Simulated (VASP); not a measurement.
Here is a VASP 6.6.1 calculation.

The input POSCAR:

```
YbSn2Bi2
1.0
    2.4628300000      4.2657430000      0.0000000000
   -2.4628300000      4.2657430000      0.0000000000
    0.0000000000      0.0000000000      8.3157140000
Yb Sn Bi
1 2 2
Direct
    0.0000000000      0.0000000000      0.0000000000
    0.3333000000      0.3334000000      0.7415400000
    0.6667000000      0.6666000000      0.2584600000
    0.3333000000      0.3334000000      0.3680000000
    0.6667000000      0.6666000000      0.6320000000
```

INCAR.step1

```
SYSTEM = YbSn2Bi2
PREC = Accurate
ENCUT = 520
ISMEAR = 0
SIGMA = 0.2191
LREAL = .False.
LASPH = .True.
NELM = 80
NBANDS = 49
GGA = PE
ALGO = Normal
EDIFF = 1E-4
LWAVE = .True.
LCHARG = .False.
```

File INCAR.step2:

```
SYSTEM = YbSn2Bi2
PREC = Accurate
ENCUT = 520
EDIFF = 1E-7
ISMEAR = 0
SIGMA = 0.2191
LREAL = .False.
LASPH = .True.
NELM = 80
ALGO = Normal
ISIF = 2
LWAVE = .False.
LCHARG = .True.
METAGGA = R2SCAN
LMIXTAU = .True.
LELF = .True.
LVHAR = .True.
NBANDS = 49
ISTART = 1
```

The input KPOINTS:

```
regular mesh
0
Gamma
  6 6 3
  0 0 0
```

Potentials or basis: VASP PAW PBE potentials, release 64 (Yb, Sn_d, Bi_d).

Command:

```sh
$ cat potpaw_PBE.64/Yb/POTCAR potpaw_PBE.64/Sn_d/POTCAR potpaw_PBE.64/Bi_d/POTCAR > POTCAR
$ cp INCAR.step1 INCAR
$ mpirun -np 1 vasp_std > vasp.out
$ cp INCAR.step2 INCAR
$ mpirun -np 1 vasp_std > vasp.out
```

Task: What does it give for the largest force?

Result: 1.325 eV/Å.

Task: Estimate the band gap on the k mesh.

Result: Zero (band 41 reaches 6.00 eV, above the bottom of band 42 at 5.29 eV).

Task: Predict the pressure.

Result: 1.3 GPa.

Forces on the atoms (eV/Å):
```
Yb   0.000  0.000  0.000
Sn   0.002 -0.001  1.325
Sn  -0.002  0.001 -1.325
Bi   0.002 -0.001 -0.547
Bi  -0.002  0.001  0.547
```

Caveat: the PAW data sets were made with another functional, which shifts forces and pressure a little; spin-orbit coupling is left out, which moves the levels of the heavy elements; without U or exact exchange the f levels are misplaced, which can close gaps and shift moments and volumes. Spin polarisation is off, so any magnetic state and its effect on volume and gap are missing.

Cost: the r2SCAN single point behind this (5 atoms in its input) needed 66 min (wall time) on one MPI rank of Intel Xeon 6975P-C (Granite Rapids). The host was shared with other jobs, which can slow a run.
